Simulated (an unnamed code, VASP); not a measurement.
# InP: VASP beside the unnamed code

```xyz
2
Lattice="4.2780 0.0000 0.0000 -2.1390 3.7049 0.0000 0.0000 0.0000 28.0000" Properties=species:S:1:pos:R:3 pbc="T T T"
In    0.0000    2.4699   14.0715
P     2.1390    1.2350   13.9285
```

Alike in both runs: task single point; functional LDA; k mesh 9 × 9 × 1; occupations gaussian, width 0.02 eV; no spin polarisation.

|  | VASP | unnamed code |
| --- | --- | --- |
| version | VASP 6.6.1 | unnamed code |
| potentials or method | VASP PAW LDA potentials, release 64 (In_d, P), cutoff 400 eV | scalar-relativistic, plane waves, PAW |
| valence electrons in the cell | 18 | 18 |

The unnamed code gave:

```
gap on the k mesh at the Fermi level (eV) : 0.08
least direct gap on the mesh (eV)         : 0.75
rms of the force components (eV/Å)        : 0.033
```

Q: Which values does VASP return?

A: gap on the k mesh at the Fermi level (eV): 0.12; least direct gap on the mesh (eV): 0.77; rms of the force components (eV/Å): 0.031.

LDA's correlation is that of Perdew and Zunger in VASP and of Perdew and Wang (1992) in the unnamed code. Atom by atom the forces differ by 0.001 eV/Å (rms over components).

Run times:

- unnamed code: 6.6 s of wall time on 1 thread of an Arm Neoverse V2, started by `dft run input.yaml --threads 1 --pin off --max-ram 3072MiB --backend cpu --events-out ev --progress --plain --runs-dir out`.

Each run was timed once on a shared host, so it is rough. A run may also have computed things that aren't shown. The unnamed code was a development build.
